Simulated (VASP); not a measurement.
# Hf3WSe2 (an interface model) in VASP: single point with PBEsol+D4

Aim: the single point of Hf3WSe2 (an interface model) with PBEsol+D4.

All numbers are computed with VASP 6.6.1; they aren't measurements. Logs are shortened: lines on timing, memory, paths and dates and some standing lists are left out, and cuts for length are marked.

### Step 1. The cell of the first run

The cell holds layers of an interface, 6 atoms: a = 3.250 Å, b = 3.250 Å, c = 25.235 Å, α = 90.00°, β = 90.00°, γ = 120.00°.

### Step 2. Single point, PBEsol+D4

The input, INCAR:

```
SYSTEM = Hf3WSe2
PREC = Accurate ; ENCUT = 400
EDIFF = 1E-6 ; ISMEAR = 1
SIGMA = 0.1 ; LREAL = .FALSE.
LASPH = .TRUE. ; NELM = 120
ALGO = Normal ; ISIF = 2
LWAVE = .FALSE. ; LCHARG = .FALSE.
LDIPOL = .TRUE. ; IDIPOL = 3
DIPOL = 0.5 0.5 0.494 ; GGA = PS
IVDW = 13 ; NBANDS = 37
GGA_COMPAT = .FALSE. ; NELMDL = -8
```

The input, KPOINTS:

```
Automatic mesh
0
G
  8 8 1
  0 0 0
```

The input, POSCAR:

```
Hf3WSe2
1.0
    3.2499138488      0.0000000000      0.0000000000
   -1.6249569244      2.8145079532      0.0000000000
    0.0000000000      0.0000000000     25.2352403944
Hf Se W
3 2 1
Direct
    0.6666666667      0.3333333333      0.2773898679
    0.3333333333      0.6666666667      0.3694181465
    0.6666666667      0.3333333333      0.4662748575
    0.3333333333      0.6666666667      0.5471463902
    0.3333333333      0.6666666667      0.6836429836
    0.6666666667      0.3333333333      0.6172249747
```

Potentials or basis: VASP PAW PBE potentials, release 64 (Hf_pv, Se, W_sv).

Launch:

```sh
$ cat potpaw_PBE.64/Hf_pv/POTCAR potpaw_PBE.64/Se/POTCAR potpaw_PBE.64/W_sv/POTCAR > POTCAR
$ mpirun -np 1 vasp_std > vasp.out
```

OUTCAR:

```text
SYSTEM = Hf3WSe2
   PREC = Accurate
   ENCUT = 400
   EDIFF = 1E-6
   ISMEAR = 1
   LREAL = .FALSE.
   LASPH = .TRUE.
   NELM = 120
   ISIF = 2
   GGA = PS
   IVDW = 13
   NELMDL = -8

 ion  position               nearest neighbor table
   1  0.667  0.333  0.277-   2 2.99   2 2.99   2 2.99
   2  0.333  0.667  0.369-   1 2.99   1 2.99   1 2.99   3 3.08   3 3.08   3 3.08
   3  0.667  0.333  0.466-   4 2.77   4 2.77   4 2.77   2 3.08   2 3.08   2 3.08
   4  0.333  0.667  0.547-   6 2.58   6 2.58   6 2.58   3 2.77   3 2.77   3 2.77
   5  0.333  0.667  0.684-   6 2.52   6 2.52   6 2.52
   6  0.667  0.333  0.617-   5 2.52   5 2.52   5 2.52   4 2.58   4 2.58   4 2.58

  LATTYP: Found a hexagonal cell.
 ALAT       =     3.2499138488
 C/A-ratio  =     7.7648951844

  Lattice vectors:

 A1 = (   3.2499138488,   0.0000000000,   0.0000000000)
 A2 = (  -1.6249569244,   2.8145079532,   0.0000000000)
 A3 = (   0.0000000000,   0.0000000000,  25.2352403944)

Analysis of symmetry for initial positions (statically):
=====================================================================
 Subroutine PRICEL returns:
 Original cell was already a primitive cell.

 Routine SETGRP: Setting up the symmetry group for a
 hexagonal supercell.

 Subroutine GETGRP returns: Found  6 space group operations
 (whereof  6 operations were pure point group operations)
 out of a pool of 24 trial point group operations.

The static configuration has the point symmetry C_3v.

Analysis of symmetry for dynamics (positions and initial velocities):
=====================================================================
 Subroutine PRICEL returns:
 Original cell was already a primitive cell.

 Routine SETGRP: Setting up the symmetry group for a
 hexagonal supercell.

 Subroutine GETGRP returns: Found  6 space group operations
 (whereof  6 operations were pure point group operations)
 out of a pool of 24 trial point group operations.

The dynamic configuration has the point symmetry C_3v.

 Subroutine INISYM returns: Found  6 space group operations
 (whereof  6 operations are pure point group operations),
 and found     1 'primitive' translations

----------------------------------------------------------------------------------------

                                     Primitive cell

  volume of cell :     230.8244

  direct lattice vectors                    reciprocal lattice vectors
     3.249913849  0.000000000  0.000000000     0.307700464  0.177650946  0.000000000
[... 90 lines left out ...]
   NELECT =      56.0000    total number of electrons
   NUPDOWN=      -1.0000    fix difference up-down
   EMIN   =  10.00;   EMAX   =-10.00  energy-range for DOS
   EFERMI =   0.00;   METHOD = LEGACY
   ISMEAR =     1;   SIGMA  =   0.10  broadening in eV -4-tet -1-fermi 0-gaus
   EFERMI_NEDOS =   21; number of points for ismear=-14 and -15
   IALGO  =     38    algorithm
   IMIX   =      4    mixing-type and parameters
     AMIX     =   0.40;   BMIX     =  1.00
     AMIX_MAG =   1.60;   BMIX_MAG =  1.00
  volume/ion in A,a.u.               =      38.47       259.61
  Fermi-wavevector in a.u.,A,eV,Ry     =   1.021042  1.929489 14.184436  1.042527
  Thomas-Fermi vector in A             =   2.154645
   LORBIT       =      0    0 simple, 1 ext, 2 COOP (PROOUT), +10 PAW based schemes
   GGA     = PS    functional components
   LHFCALC =     F    Hartree Fock is set to
   AEXX    =    0.0000 exact exchange contribution
   IVDW    =    13    specifies the selected vdW correction
   LEPSILON=     F    determine dielectric tensor
   LRPA    =     F    only Hartree local field effects (RPA)
 non-spin polarized calculation
 Methfessel and Paxton  Order N= 1 SIGMA  =   0.10
  energy-cutoff  :      400.00
  volume of cell :      230.82
 maximum number of plane-waves:      4229
 NGX is ok and might be reduce to    24
   NGX = 11   NGY = 11   NGZ = 83

 dipolmoment           0.000000      0.000000      0.001458 electrons x Angstroem

 number of electron      56.0000003 magnetization

 dipolmoment           0.000000      0.000000     -0.029981 electrons x Angstroem

 Free energy of the ion-electron system (eV)
  ---------------------------------------------------
  ext. energy  EPLUGINS =         0.00000000
  ---------------------------------------------------
  free energy    TOTEN  =       -53.38975758 eV

  energy without entropy =      -53.38476337  energy(sigma->0) =      -53.38809285

 E-fermi :   1.4570     XC(G=0):  -6.5895

 val. band max:        1.4502483487   @ k =   0.0000   0.0000   0.0000
 cond. band min:       1.4781823630   @ k =   0.3750   0.2500   0.0000
 fundamental gap:      0.0279340143
 Fermi energy:         1.4570356769

 k-point     1 :       0.0000    0.0000    0.0000
  band No.  band energies     occupation
      1     -73.6849      2.00000
      2     -38.0074      2.00000
      3     -37.7799      2.00000
      4     -37.7799      2.00000
      5     -29.6250      2.00000
      6     -29.4568      2.00000
[... 389 lines left out ...]
     36       4.4895      0.00000
     37       4.6947      0.00000

------------------------ aborting loop because EDIFF is reached ----------------------------------------

 vacuum level on the upper side and lower side of the slab       (xc-potential included)        -0.458         0.070

  DFT-D4 for vdW energy calculation

  Edisp (eV):   -1.05732

  FORCE on cell =-STRESS in cart. coord.  units (eV):
  Direction    XX          YY          ZZ          XY          YZ          ZX
  --------------------------------------------------------------------------------------
  -------------------------------------------------------------------------------------
  Total      -3.35269    -3.35269    -0.50715     0.00000     0.00000    -0.00000
  in kB     -23.27136   -23.27136    -3.52018     0.00000     0.00000    -0.00000
  external pressure =      -16.69 kB  Pullay stress =        0.00 kB

 VOLUME and BASIS-vectors are now :
 -----------------------------------------------------------------------------
  energy-cutoff  :      400.00
  volume of cell :      230.82
      direct lattice vectors                 reciprocal lattice vectors
     3.249913849  0.000000000  0.000000000     0.307700464  0.177650946  0.000000000
    -1.624956924  2.814507953  0.000000000     0.000000000  0.355301892  0.000000000
     0.000000000  0.000000000 25.235240394     0.000000000  0.000000000  0.039627124

 POSITION                                       TOTAL-FORCE (eV/Angst)
 -----------------------------------------------------------------------------------
      1.62496      0.93817      7.00000         0.000000     -0.000000      0.120726
     -0.00000      1.87634      9.32236         0.000000     -0.000000     -0.059040
      1.62496      0.93817     11.76656         0.000000      0.000000     -0.003879
     -0.00000      1.87634     13.80737        -0.000000     -0.000000     -0.081147
     -0.00000      1.87634     17.25190        -0.000000     -0.000000      0.041359
      1.62496      0.93817     15.57582         0.000000     -0.000000     -0.018018
 -----------------------------------------------------------------------------------
    total drift:                               -0.000000      0.000000     -0.000185

  FREE ENERGIE OF THE ION-ELECTRON SYSTEM (eV)
  ---------------------------------------------------
  free  energy   TOTEN  =       -54.4470740726 eV

  energy  without entropy=      -54.4420798612  energy(sigma->0) =      -54.44540934

 vacuum level on the upper side and lower side of the slab         5.233         5.769
```

OSZICAR:

```text
N       E                     dE             d eps       ncg     rms          rms(c)
DAV:   1     0.312964902449E+03    0.31296E+03   -0.27656E+04   932   0.110E+03
DAV:   2    -0.340235729739E+02   -0.34699E+03   -0.33854E+03   885   0.307E+02
DAV:   3    -0.568970392009E+02   -0.22873E+02   -0.22410E+02   952   0.650E+01
[... 13 lines left out ...]
DAV:  76    -0.533897518027E+02   -0.11475E-04   -0.21408E-06   609   0.365E-03    0.704E-03
DAV:  77    -0.533897528683E+02   -0.10656E-05   -0.11180E-07   455   0.151E-03    0.506E-03
DAV:  78    -0.533897565297E+02   -0.36614E-05   -0.41678E-07   529   0.201E-03    0.523E-03
DAV:  79    -0.533897575817E+02   -0.10520E-05   -0.21405E-07   519   0.126E-03    0.556E-03
DAV:  80    -0.533897575834E+02   -0.16644E-08   -0.29303E-08   420   0.693E-04
   1 F= -.54447074E+02 E0= -.54445409E+02  d E =-.499421E-02
```

Run time: 7.6 min. Hardware: 1 thread of Intel Xeon (Emerald Rapids), shared host; peak memory 0.33 GiB.

What came out:

```yaml
Free_energy: -54.4471 eV
Largest_force: 0.121 eV/Å
Band_gap_on_the_k_mesh: zero (bands 28 and 29 overlap by 0.69 eV)
Dispersion_energy_per_atom: -0.176 eV
```

Forces in eV/Å, atoms in the order of the input:
```
Hf   0.000  0.000  0.121
Hf   0.000  0.000 -0.059
Hf   0.000  0.000 -0.004
Se   0.000  0.000 -0.081
Se   0.000  0.000  0.041
W    0.000  0.000 -0.018
```

Caveat: the PAW data sets were made with another functional, which shifts forces and pressure a little; spin-orbit coupling is left out, which moves the levels of the heavy elements.

The gap in the log of VASP goes by the Fermi energy; the results here count the filled bands.